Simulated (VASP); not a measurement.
The system is Co.

```xyz
3
Lattice="3.9701 0.0000 0.0000 -1.9851 3.4382 0.0000 0.0000 0.0000 2.4337" Properties=species:S:1:pos:R:3 pbc="T T T"
Co    0.0000    0.0000    0.0000
Co    0.0000    2.2922    1.2168
Co    1.9851    1.1461    1.2168
```

- Program: VASP 6.6.1
- Task: relaxation of cell and atoms
- Functional: LDA
- Potentials or basis: VASP PAW LDA potentials, release 64 (Co)
- Cutoff: 600 eV
- k mesh: 9 × 9 × 13
- Occupations: fermi-dirac, width 0.1 eV
- Spin: no spin polarisation

At the start: pressure -27.0 GPa; volume 11.07 Å³/atom.

Problem. Where does the relaxation end?

Solution. Over 9 steps the energy falls by 122.1 meV/atom and the volume is 9.79 Å³/atom (-11.6 %); space group P6/mmm (No. 191, to 0.05 Å).

The path:
```csv
step,energy change (eV),largest force (eV/Å),pressure (GPa),volume (Å³)
1,0.0000,0.0000,-27.00,33.22
2,0.4358,0.0000,68.95,25.03
3,-0.3653,0.0000,-1.41,29.51
4,-0.3659,0.0000,-0.40,29.40
5,-0.3659,0.0000,0.45,29.33
6,-0.3661,0.0000,-0.56,29.43
7,-0.3662,0.0000,-0.27,29.40
8,-0.3663,0.0000,0.22,29.35
9,-0.3663,0.0000,0.06,29.37
```

Final structure:
```cif
data_structure
_symmetry_space_group_name_H-M 'P 1'
_symmetry_Int_Tables_number 1
_cell_length_a 3.8121
_cell_length_b 3.8121
_cell_length_c 2.3333
_cell_angle_alpha 90.000
_cell_angle_beta 90.000
_cell_angle_gamma 120.000
_cell_volume 29.37
loop_
_atom_site_label
_atom_site_type_symbol
_atom_site_fract_x
_atom_site_fract_y
_atom_site_fract_z
_atom_site_occupancy
Co1 Co 0.00000 0.00000 0.00000 1
Co2 Co 0.33333 0.66667 0.50000 1
Co3 Co 0.66667 0.33333 0.50000 1
```

Caveat: the run has no spin polarisation.

Time and hardware: the LDA cell relaxation behind this (3 atoms in its input) took 7.2 min of wall time on one MPI rank of Intel Xeon Platinum 8488C (Sapphire Rapids). Launch command: `mpirun -np 1 vasp_std > vasp.out`. The host was shared, so the time is rough.
